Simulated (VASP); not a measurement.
# SrCl2 (Fm-3m) in VASP: single point with PBE

Aim: the single point of SrCl2 with PBE.

Program: VASP 6.6.1. These are calculated values, not measurements. Logs are shortened: lines on timing, memory, paths and dates and some standing lists are left out, and cuts for length are marked.

## Step 1: The cell of the first run

Symmetry: Fm-3m, No. 225, cubic system. Conventional cell: a = 6.971 Å, b = 6.971 Å, c = 6.971 Å, α = 90.00°, β = 90.00°, γ = 90.00°. Within 4.0 Å of Sr (site symmetry m-3m) lie 8 Cl at 3.02 Å. Within 4.0 Å of Cl (site symmetry -43m) lie 4 Sr at 3.02 Å and 6 Cl at 3.49 Å.

## Step 2: Single point, PBE

INCAR reads:

```
PREC = Accurate
ENCUT = 520
EDIFF = 1E-7
ISMEAR = 0
SIGMA = 0.1
LREAL = Auto
LASPH = T
NELM = 100
ALGO = Normal
ISIF = 2
LWAVE = F
LCHARG = T
GGA = PE
LELF = T
LVHAR = T
NBANDS = 87
ISYM = 0
```

KPOINTS reads:

```
Automatic mesh
0
Gamma
  2 2 1
  0.5 0.5 0
```

POSCAR reads:

```
SrCl2
1.0
    6.9710000000      3.4855000000     -3.4855000000
    3.4855000000      6.9710000000      3.4855000000
    6.9710000000     -3.4855000000      3.4855000000
Sr Cl
6 12
Direct
    0.5000000000      0.0000000000      0.5000000000
    0.8333333333      0.3333333333      0.5000000000
    0.0000000000      0.0000000000      0.0000000000
    0.3333333333      0.3333333333      0.0000000000
    0.6666666667      0.6666666667      0.0000000000
    0.1666666667      0.6666666667      0.5000000000
    0.4583333333      0.3333333333      0.6250000000
    0.7916666667      0.6666666667      0.6250000000
    0.9583333333      0.3333333333      0.1250000000
    0.2916666667      0.6666666667      0.1250000000
    0.6250000000      0.0000000000      0.1250000000
    0.1250000000      1.0000000000      0.6250000000
    0.3750000000      1.0000000000      0.8750000000
    0.7083333333      0.3333333333      0.8750000000
    0.8750000000      0.0000000000      0.3750000000
    0.2083333333      0.3333333333      0.3750000000
    0.5416666667      0.6666666667      0.3750000000
    0.0416666667      0.6666666667      0.8750000000
```

Potentials or basis: VASP PAW PBE potentials, release 64 (Sr_sv, Cl).

Run with:

```
$ cat potpaw_PBE.64/Sr_sv/POTCAR potpaw_PBE.64/Cl/POTCAR > POTCAR
$ mpirun -np 1 vasp_std > vasp.out
```

OUTCAR:

```text
PREC = Accurate
   ENCUT = 520
   EDIFF = 1E-7
   ISMEAR = 0
   LREAL = Auto
   LASPH = T
   NELM = 100
   ISIF = 2
   GGA = PE
   ISYM = 0

 ion  position               nearest neighbor table
   1  0.500  0.000  0.500-   7 3.02  17 3.02  12 3.02  13 3.02  15 3.02  11 3.02  16 3.02   8 3.02
                             2 4.93   6 4.93   4 4.93   5 4.93   3 4.93   4 4.93   5 4.93   3 4.93
   2  0.833  0.333  0.500-  15 3.02   9 3.02  14 3.02   7 3.02  16 3.02  12 3.02  17 3.02   8 3.02
                             1 4.93   6 4.93   6 4.93   3 4.93   5 4.93   3 4.93   4 4.93   4 4.93
   3  0.000  0.000  0.000-   9 3.02  18 3.02  12 3.02  13 3.02  15 3.02  11 3.02  10 3.02  14 3.02
                             4 4.93   5 4.93   2 4.93   6 4.93   1 4.93   2 4.93   6 4.93   1 4.93
   4  0.333  0.333  0.000-  13 3.02   9 3.02   7 3.02  14 3.02  16 3.02  11 3.02  18 3.02  10 3.02
                             3 4.93   5 4.93   5 4.93   1 4.93   6 4.93   1 4.93   2 4.93   2 4.93
   5  0.667  0.667  0.000-  11 3.02  10 3.02   8 3.02  17 3.02  18 3.02   9 3.02  13 3.02  14 3.02
                             3 4.93   4 4.93   4 4.93   1 4.93   2 4.93   1 4.93   6 4.93   6 4.93
   6  0.167  0.667  0.500-  12 3.02  10 3.02   8 3.02  17 3.02  18 3.02   7 3.02  15 3.02  16 3.02
                             1 4.93   2 4.93   2 4.93   3 4.93   4 4.93   3 4.93   5 4.93   5 4.93
   7  0.458  0.333  0.625-   1 3.02   2 3.02   4 3.02   6 3.02
   8  0.792  0.667  0.625-   5 3.02   6 3.02   1 3.02   2 3.02
   9  0.958  0.333  0.125-   3 3.02   2 3.02   4 3.02   5 3.02
  10  0.292  0.667  0.125-   5 3.02   6 3.02   3 3.02   4 3.02
  11  0.625  0.000  0.125-   5 3.02   3 3.02   1 3.02   4 3.02
  12  0.125  0.000  0.625-   6 3.02   3 3.02   1 3.02   2 3.02
  13  0.375  0.000  0.875-   4 3.02   3 3.02   1 3.02   5 3.02
  14  0.708  0.333  0.875-   2 3.02   4 3.02   3 3.02   5 3.02
  15  0.875  0.000  0.375-   2 3.02   1 3.02   3 3.02   6 3.02
  16  0.208  0.333  0.375-   2 3.02   4 3.02   1 3.02   6 3.02
  17  0.542  0.667  0.375-   1 3.02   5 3.02   6 3.02   2 3.02
  18  0.042  0.667  0.875-   3 3.02   5 3.02   6 3.02   4 3.02

IMPORTANT INFORMATION: All symmetrisations will be switched off!
NOSYMM: (Re-)initialisation of all symmetry stuff for point group C_1.

----------------------------------------------------------------------------------------

                                     Primitive cell

  volume of cell :     508.1320

  direct lattice vectors                    reciprocal lattice vectors
     6.971000000  3.485500000 -3.485500000     0.071725721  0.023908574 -0.119542868
     3.485500000  6.971000000  3.485500000     0.000000000  0.095634294  0.095634294
     6.971000000 -3.485500000  3.485500000     0.071725721 -0.071725721  0.071725721

  length of vectors
     8.537696498  8.537696498  8.537696498     0.141445029  0.135247316  0.124232593

  position of ions in fractional coordinates (direct lattice)
     0.500000000  0.000000000  0.500000000
     0.833333333  0.333333333  0.500000000
     0.000000000  0.000000000  0.000000000
     0.333333333  0.333333333  0.000000000
     0.666666667  0.666666667  0.000000000
     0.166666667  0.666666667  0.500000000
[... 10 lines left out ...]
     0.541666667  0.666666667  0.375000000
     0.041666667  0.666666667  0.875000000

  ion indices of the primitive-cell ions
   primitive index   ion index
                 1           1
                 2           2
                 3           3
                 4           4
                 5           5
                 6           6
[... 10 lines left out ...]
                17          17
                18          18

----------------------------------------------------------------------------------------

 KPOINTS: Automatic mesh

Automatic generation of k-mesh.
 Grid dimensions read from file:
 generate k-points for:    2    2    1

 Generating k-lattice:

  Cartesian coordinates                     Fractional coordinates (reciprocal lattice)
     0.035862860  0.011954287 -0.059771434     0.500000000  0.000000000  0.000000000
     0.000000000  0.047817147  0.047817147     0.000000000  0.500000000  0.000000000
     0.071725721 -0.071725721  0.071725721     0.000000000  0.000000000  1.000000000

  Length of vectors
     0.070722515  0.067623658  0.124232593

  Shift w.r.t. Gamma in fractional coordinates (k-lattice)
     0.500000000  0.500000000  0.000000000

 Subroutine IBZKPT returns following result:
 ===========================================

 Found      4 irreducible k-points:

 Following reciprocal coordinates:
            Coordinates               Weight
  0.250000  0.250000 -0.000000      2.000000
 -0.250000 -0.000000  0.000000      2.000000
 -0.250000  0.250000  0.000000      2.000000
  0.250000  0.500000 -0.000000      2.000000
   k-points           NKPTS =      4   k-points in BZ     NKDIM =      4   number of bands    NBANDS=     87
   number of dos      NEDOS =    301   number of ions     NIONS =     18
   total plane-waves  NPLWV = 262144
   dimension x,y,z NGX =    64 NGY =   64 NGZ =   64
   dimension x,y,z NGXF=   128 NGYF=  128 NGZF=  128
   ions per type =               6  12
   NGX,Y,Z   is equivalent  to a cutoff of  12.46, 12.46, 12.46 a.u.
   NGXF,Y,Z  is equivalent  to a cutoff of  24.92, 24.92, 24.92 a.u.
 SYSTEM =  unknown system
   PREC   = accura    normal or accurate (medium, high low for compatibility)
   ISTART =      0    job   : 0-new  1-cont  2-samecut
   ICHARG =      2    charge: 1-file 2-atom 10-const
   ISPIN  =      1    spin polarized calculation?
   LNONCOLLINEAR =      F non collinear calculations
   LSORBIT =      F    spin-orbit coupling
   LASPH  =      T    aspherical Exc in radial PAW
   ENCUT  =  520.0 eV  38.22 Ry    6.18 a.u.  15.87 15.87 15.87*2*pi/ulx,y,z
   NELM   =    100;   NELMIN=  2; NELMDL= -5     # of ELM steps
   EDIFF  = 0.1E-06   stopping-criterion for ELM
   LREAL  =      T    real-space projection
   EDIFFG = 0.1E-05   stopping-criterion for IOM
   NSW    =      0    number of steps for IOM
   IBRION =     -1    ionic relax: 0-MD 1-quasi-New 2-CG
   NFREE  =      0    steps in history (QN), initial steepest desc. (CG)
   ISIF   =      2    stress and relaxation
   ISYM   =      0    0-nonsym 1-usesym 2-fastsym
   POTIM  = 0.5000    time-step for ionic-motion
   TEBEG  =    0.0;   TEEND  =   0.0 temperature during run
   PSTRESS=    0.0 pullay stress
   NELECT =     144.0000    total number of electrons
   NUPDOWN=      -1.0000    fix difference up-down
   EMIN   =  10.00;   EMAX   =-10.00  energy-range for DOS
   EFERMI =   0.00;   METHOD = LEGACY
   ISMEAR =     0;   SIGMA  =   0.10  broadening in eV -4-tet -1-fermi 0-gaus
   EFERMI_NEDOS =   21; number of points for ismear=-14 and -15
   IALGO  =     38    algorithm
   IMIX   =      4    mixing-type and parameters
     AMIX     =   0.40;   BMIX     =  1.00
     AMIX_MAG =   1.60;   BMIX_MAG =  1.00
  volume/ion in A,a.u.               =      28.23       190.50
  Fermi-wavevector in a.u.,A,eV,Ry     =   1.075318  2.032056 15.732530  1.156308
  Thomas-Fermi vector in A             =   2.211171
   LORBIT       =      0    0 simple, 1 ext, 2 COOP (PROOUT), +10 PAW based schemes
   GGA     = PE    functional components
   LHFCALC =     F    Hartree Fock is set to
   AEXX    =    0.0000 exact exchange contribution
   IVDW    =     0    specifies the selected vdW correction
   LEPSILON=     F    determine dielectric tensor
   LRPA    =     F    only Hartree local field effects (RPA)
 non-spin polarized calculation
 Gauss-broadening in eV      SIGMA  =   0.10
  energy-cutoff  :      520.00
  volume of cell :      508.13
 maximum number of plane-waves:     13676
   NGX = 31   NGY = 31   NGZ = 31

 number of electron     144.0000005 magnetization

 Free energy of the ion-electron system (eV)
  ---------------------------------------------------
  ext. energy  EPLUGINS =         0.00000000
  ---------------------------------------------------
  free energy    TOTEN  =       -76.63440896 eV

  energy without entropy =      -76.63440896  energy(sigma->0) =      -76.63440896

 E-fermi :   0.4958     XC(G=0):  -8.2936

 val. band max:        0.0356242556   @ k =   0.2500   0.5000  -0.0000
 cond. band min:       5.9178539217   @ k =  -0.2500   0.2500   0.0000
 fundamental gap:      5.8822296662
 Fermi energy:         0.4957668373

 k-point     1 :       0.2500    0.2500   -0.0000
  band No.  band energies     occupation
      1     -32.7141      2.00000
      2     -32.7113      2.00000
      3     -32.7113      2.00000
      4     -32.7109      2.00000
      5     -32.7107      2.00000
      6     -32.7106      2.00000
[... 76 lines left out ...]
     83       7.0949      0.00000
     84       7.1700      0.00000

 k-point     2 :      -0.2500   -0.0000    0.0000
  band No.  band energies     occupation
      1     -32.7141      2.00000
      2     -32.7113      2.00000
      3     -32.7113      2.00000
      4     -32.7109      2.00000
      5     -32.7107      2.00000
      6     -32.7106      2.00000
[... 76 lines left out ...]
     83       7.0949      0.00000
     84       7.1701      0.00000

 k-point     3 :      -0.2500    0.2500    0.0000
  band No.  band energies     occupation
      1     -32.7132      2.00000
      2     -32.7119      2.00000
      3     -32.7119      2.00000
      4     -32.7109      2.00000
      5     -32.7106      2.00000
      6     -32.7106      2.00000
[... 76 lines left out ...]
     83       7.1888      0.00000
     84       7.2148      0.00000

 k-point     4 :       0.2500    0.5000   -0.0000
  band No.  band energies     occupation
      1     -32.7132      2.00000
      2     -32.7119      2.00000
      3     -32.7119      2.00000
      4     -32.7109      2.00000
      5     -32.7106      2.00000
      6     -32.7106      2.00000
[... 76 lines left out ...]
     83       7.1892      0.00000
     84       7.2151      0.00000
 [bands above 84 left out]

------------------------ aborting loop because EDIFF is reached ----------------------------------------

  FORCE on cell =-STRESS in cart. coord.  units (eV):
  Direction    XX          YY          ZZ          XY          YZ          ZX
  --------------------------------------------------------------------------------------
  -------------------------------------------------------------------------------------
  Total        3.5279978      3.8742981      3.8742737      0.0386664     -0.2481715     -0.0386743
  in kB       11.1240360     12.2159461     12.2158693      0.1219180     -0.7825028     -0.1219428
  external PRESSURE =      11.8519505 kB  Pullay stress =       0.0000000 kB

 VOLUME and BASIS-vectors are now :
 -----------------------------------------------------------------------------
  energy-cutoff  :      520.00
  volume of cell :      508.13
      direct lattice vectors                 reciprocal lattice vectors
     6.971000000  3.485500000 -3.485500000     0.071725721  0.023908574 -0.119542868
     3.485500000  6.971000000  3.485500000     0.000000000  0.095634294  0.095634294
     6.971000000 -3.485500000  3.485500000     0.071725721 -0.071725721  0.071725721

 POSITION                                       TOTAL-FORCE (eV/Angst)
 -----------------------------------------------------------------------------------
      6.97100      0.00000      0.00000         0.000006      0.000008     -0.000005
     10.45650      3.48550      0.00000         0.000020      0.000013      0.000016
      0.00000      0.00000      0.00000         0.000005     -0.000015      0.000009
      3.48550      3.48550      0.00000         0.000005      0.000033      0.000008
      6.97100      6.97100      0.00000        -0.000035     -0.000027     -0.000046
      6.97100      3.48550      3.48550        -0.000017     -0.000021      0.000006
[... 10 lines left out ...]
      8.71375      5.22825      1.74275        -0.010121     -0.024216      0.024421
      8.71375      1.74275      5.22825        -0.010120     -0.024217      0.024423
 -----------------------------------------------------------------------------------
    total drift:                               -0.000021     -0.000014     -0.000025

  FREE ENERGIE OF THE ION-ELECTRON SYSTEM (eV)
  ---------------------------------------------------
  free  energy   TOTEN  =       -76.6344089641 eV

  energy  without entropy=      -76.6344089640  energy(sigma->0) =      -76.63440896
```

Run time: 2.4 min. Hardware: 1 thread of AMD EPYC 9R45 (Zen 5), shared host; peak memory 0.56 GiB.

Results:

```yaml
Free_energy: -76.6344 eV
Pressure: 1.2 GPa
Band_gap_on_the_k_mesh: 5.88 eV
```

Levels at points of the mesh, in eV from the valence-band top:
```tsv
k point	band 69	band 70	band 71	band 72	band 73	band 74	band 75	band 76
(0.25, 0.25, 0.00)	-0.21	-0.20	-0.14	-0.07	5.91	6.23	6.25	6.37
```

Caveat: the k points lie up to 0.78 Å⁻¹ apart; a shifted mesh leaves out Γ, where band edges can lie.
